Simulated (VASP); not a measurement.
# TeO (Pm-3m) in VASP: single point with PBE

Aim: the single point of TeO with PBE.

Everything below comes from runs of VASP 6.6.1. Logs are shortened: lines on timing, memory, paths and dates and some standing lists are left out, and cuts for length are marked.

### 1 The cell of the first run

Symmetry: Pm-3m, No. 221, cubic system. The conventional cell has a = 3.136 Å, b = 3.136 Å, c = 3.136 Å, α = 90.00°, β = 90.00°, γ = 90.00°. Te (site symmetry m-3m) has 8 O at 2.72 Å and 6 Te at 3.14 Å within 3.6 Å. O (site symmetry m-3m) has 8 Te at 2.72 Å and 6 O at 3.14 Å within 3.6 Å.

The cell was generated, and may not be a known phase.

### 2 Single point, PBE

File INCAR:

```
PREC = Accurate ; ENCUT = 600
EDIFF = 1E-6 ; ISMEAR = 0
SIGMA = 0.2 ; LREAL = F
LASPH = T ; NELM = 120
ALGO = Normal ; ISIF = 2
LWAVE = F ; LCHARG = F
GGA = PE ; NBANDS = 13
GGA_COMPAT = F
```

File KPOINTS:

```
Automatic mesh
0
Gamma
  6 6 6
```

File POSCAR:

```
TeO
1.0
    3.1361273679      0.0000000000      0.0000000000
    0.0000000000      3.1361273679      0.0000000000
    0.0000000000      0.0000000000      3.1361273679
Te O
1 1
Direct
    0.5000000000      0.5000000000      0.5000000000
    0.0000000000      0.0000000000      0.0000000000
```

Potentials or basis: VASP PAW PBE potentials, release 64 (Te, O).

The run is started by

```bash
cat potpaw_PBE.64/Te/POTCAR potpaw_PBE.64/O/POTCAR > POTCAR
mpirun -np 1 vasp_std > vasp.out
```

OUTCAR:

```text
PREC = Accurate
   ENCUT = 600
   EDIFF = 1E-6
   ISMEAR = 0
   LREAL = F
   LASPH = T
   NELM = 120
   ISIF = 2
   GGA = PE

 ion  position               nearest neighbor table
   1  0.500  0.500  0.500-   2 2.72   2 2.72   2 2.72   2 2.72   2 2.72   2 2.72   2 2.72   2 2.72

   2  0.000  0.000  0.000-   1 2.72   1 2.72   1 2.72   1 2.72   1 2.72   1 2.72   1 2.72   1 2.72

  LATTYP: Found a simple cubic cell.
 ALAT       =     3.1361273679

  Lattice vectors:

 A1 = (   3.1361273679,   0.0000000000,   0.0000000000)
 A2 = (   0.0000000000,   3.1361273679,   0.0000000000)
 A3 = (   0.0000000000,   0.0000000000,   3.1361273679)

Analysis of symmetry for initial positions (statically):
=====================================================================
 Subroutine PRICEL returns:
 Original cell was already a primitive cell.

 Routine SETGRP: Setting up the symmetry group for a
 simple cubic supercell.

 Subroutine GETGRP returns: Found 48 space group operations
 (whereof 48 operations were pure point group operations)
 out of a pool of 48 trial point group operations.

The static configuration has the point symmetry O_h .

Analysis of symmetry for dynamics (positions and initial velocities):
=====================================================================
 Subroutine PRICEL returns:
 Original cell was already a primitive cell.

 Routine SETGRP: Setting up the symmetry group for a
 simple cubic supercell.

 Subroutine GETGRP returns: Found 48 space group operations
 (whereof 48 operations were pure point group operations)
 out of a pool of 48 trial point group operations.

The dynamic configuration has the point symmetry O_h .

 Subroutine INISYM returns: Found 48 space group operations
 (whereof 48 operations are pure point group operations),
 and found     1 'primitive' translations

----------------------------------------------------------------------------------------

                                     Primitive cell

  volume of cell :      30.8447

  direct lattice vectors                    reciprocal lattice vectors
     3.136127368  0.000000000  0.000000000     0.318864600  0.000000000  0.000000000
     0.000000000  3.136127368  0.000000000     0.000000000  0.318864600  0.000000000
     0.000000000  0.000000000  3.136127368     0.000000000  0.000000000  0.318864600

  length of vectors
     3.136127368  3.136127368  3.136127368     0.318864600  0.318864600  0.318864600

  position of ions in fractional coordinates (direct lattice)
     0.500000000  0.500000000  0.500000000
[... 84 lines left out ...]
   NELECT =      12.0000    total number of electrons
   NUPDOWN=      -1.0000    fix difference up-down
   EMIN   =  10.00;   EMAX   =-10.00  energy-range for DOS
   EFERMI =   0.00;   METHOD = LEGACY
   ISMEAR =     0;   SIGMA  =   0.20  broadening in eV -4-tet -1-fermi 0-gaus
   EFERMI_NEDOS =   21; number of points for ismear=-14 and -15
   IALGO  =     38    algorithm
   IMIX   =      4    mixing-type and parameters
     AMIX     =   0.40;   BMIX     =  1.00
     AMIX_MAG =   1.60;   BMIX_MAG =  1.00
  volume/ion in A,a.u.               =      15.42       104.08
  Fermi-wavevector in a.u.,A,eV,Ry     =   1.195111  2.258432 19.433067  1.428290
  Thomas-Fermi vector in A             =   2.331084
   LORBIT       =      0    0 simple, 1 ext, 2 COOP (PROOUT), +10 PAW based schemes
   GGA     = PE    functional components
   LHFCALC =     F    Hartree Fock is set to
   AEXX    =    0.0000 exact exchange contribution
   IVDW    =     0    specifies the selected vdW correction
   LEPSILON=     F    determine dielectric tensor
   LRPA    =     F    only Hartree local field effects (RPA)
 non-spin polarized calculation
 Gauss-broadening in eV      SIGMA  =   0.20
  energy-cutoff  :      600.00
  volume of cell :       30.84
 maximum number of plane-waves:      1064
 NGX is ok and might be reduce to    28

 number of electron      11.9999998 magnetization

 Free energy of the ion-electron system (eV)
  ---------------------------------------------------
  ext. energy  EPLUGINS =         0.00000000
  ---------------------------------------------------
  free energy    TOTEN  =        -7.46553916 eV

  energy without entropy =       -7.44349738  energy(sigma->0) =       -7.45451827

 E-fermi :   8.8391     XC(G=0): -11.2657

 val. band max:        8.8054566708   @ k =   0.5000   0.1667   0.1667
 cond. band min:       8.9446184511   @ k =   0.5000   0.3333   0.1667
 fundamental gap:      0.1391617803
 Fermi energy:         8.8390912210

 k-point     1 :       0.0000    0.0000    0.0000
  band No.  band energies     occupation
      1      -9.9643      2.00000
      2      -2.8977      2.00000
      3       5.4501      2.00000
      4       5.4501      2.00000
      5       5.4501      2.00000
      6      12.4807      0.00000
      7      12.4807      0.00000
      8      12.4807      0.00000
      9      14.3771      0.00000
     10      14.3771      0.00000
     11      23.2434      0.00000
     12      25.8270      0.00000
     13      25.8270      0.00000
[... 290 lines left out ...]
  band No.  band energies     occupation
      1      -8.2021      2.00000
      2       0.3815      2.00000
      3       4.8736      2.00000
      4       4.8736      2.00000
      5       4.8736      2.00000
      6       5.3633      2.00000
      7       5.3633      2.00000
      8       5.3633      2.00000
      9      18.9964      0.00000
     10      18.9964      0.00000
     11      18.9964      0.00000
     12      27.3063      0.00000
     13      30.7981      0.00000

------------------------ aborting loop because EDIFF is reached ----------------------------------------

  FORCE on cell =-STRESS in cart. coord.  units (eV):
  Direction    XX          YY          ZZ          XY          YZ          ZX
  --------------------------------------------------------------------------------------
  -------------------------------------------------------------------------------------
  Total       -0.1758770     -0.1758770     -0.1758770      0.0000000      0.0000000      0.0000000
  in kB       -9.1356302     -9.1356302     -9.1356302      0.0000000      0.0000000      0.0000000
  external PRESSURE =      -9.1356302 kB  Pullay stress =       0.0000000 kB

 VOLUME and BASIS-vectors are now :
 -----------------------------------------------------------------------------
  energy-cutoff  :      600.00
  volume of cell :       30.84
      direct lattice vectors                 reciprocal lattice vectors
     3.136127368  0.000000000  0.000000000     0.318864600  0.000000000  0.000000000
     0.000000000  3.136127368  0.000000000     0.000000000  0.318864600  0.000000000
     0.000000000  0.000000000  3.136127368     0.000000000  0.000000000  0.318864600

 POSITION                                       TOTAL-FORCE (eV/Angst)
 -----------------------------------------------------------------------------------
      1.56806      1.56806      1.56806         0.000000      0.000000      0.000000
      0.00000      0.00000      0.00000         0.000000      0.000000      0.000000
 -----------------------------------------------------------------------------------
    total drift:                               -0.000000      0.000000     -0.000000

  FREE ENERGIE OF THE ION-ELECTRON SYSTEM (eV)
  ---------------------------------------------------
  free  energy   TOTEN  =        -7.4655391570 eV

  energy  without entropy=       -7.4434973767  energy(sigma->0) =       -7.45451827
```

OSZICAR:

```text
N       E                     dE             d eps       ncg     rms          rms(c)
DAV:   1     0.386005940256E+02    0.38601E+02   -0.60783E+03   528   0.923E+02
DAV:   2    -0.771681250643E+01   -0.46317E+02   -0.43442E+02   682   0.148E+02
DAV:   3    -0.950561897958E+01   -0.17888E+01   -0.17838E+01   625   0.288E+01
DAV:   4    -0.951466503819E+01   -0.90461E-02   -0.90454E-02   645   0.250E+00
DAV:   5    -0.951476701580E+01   -0.10198E-03   -0.10198E-03   635   0.261E-01    0.114E+01
DAV:   6    -0.823801531691E+01    0.12768E+01   -0.29857E+01   545   0.262E+01    0.113E+01
DAV:   7    -0.748891690595E+01    0.74910E+00   -0.58302E+00   575   0.104E+01    0.775E+00
DAV:   8    -0.757533800032E+01   -0.86421E-01   -0.12224E+00   535   0.543E+00    0.524E+00
DAV:   9    -0.746565529926E+01    0.10968E+00   -0.62187E-01   535   0.304E+00    0.747E-01
DAV:  10    -0.746703644627E+01   -0.13811E-02   -0.16154E-02   600   0.980E-01    0.795E-01
DAV:  11    -0.746553295191E+01    0.15035E-02   -0.51825E-03   540   0.408E-01    0.172E-01
DAV:  12    -0.746553583238E+01   -0.28805E-05   -0.15094E-04   635   0.784E-02    0.988E-02
DAV:  13    -0.746553937727E+01   -0.35449E-05   -0.68917E-06   595   0.180E-02    0.679E-02
DAV:  14    -0.746553915701E+01    0.22026E-06   -0.35724E-06   441   0.103E-02
   1 F= -.74655392E+01 E0= -.74545183E+01  d E =-.220418E-01
```

stdout:

```text
POSCAR found type information on POSCAR TeO
 POSCAR found :  2 types and       2 ions
 scaLAPACK will be used
 LDA part: xc-table for (Slater+PW92), standard interpolation
 POSCAR, INCAR and KPOINTS ok, starting setup
 FFT: planning ... GRIDC
 FFT: planning ... GRID_SOFT
 FFT: planning ... GRID
 WAVECAR not read
 entering main loop
```

It took 15 s on 1 thread of Intel Xeon 8481C, shared host; peak memory 0.15 GiB.

What came out:

* Free energy: -7.4655 eV
* Pressure: -0.9 GPa
* Band gap on the k mesh: zero (bands 6 and 7 overlap by 7.12 eV)

Caveat: spin-orbit coupling is left out, which moves the levels of the heavy elements.

The gap in the log of VASP goes by the Fermi energy; the results here count the filled bands.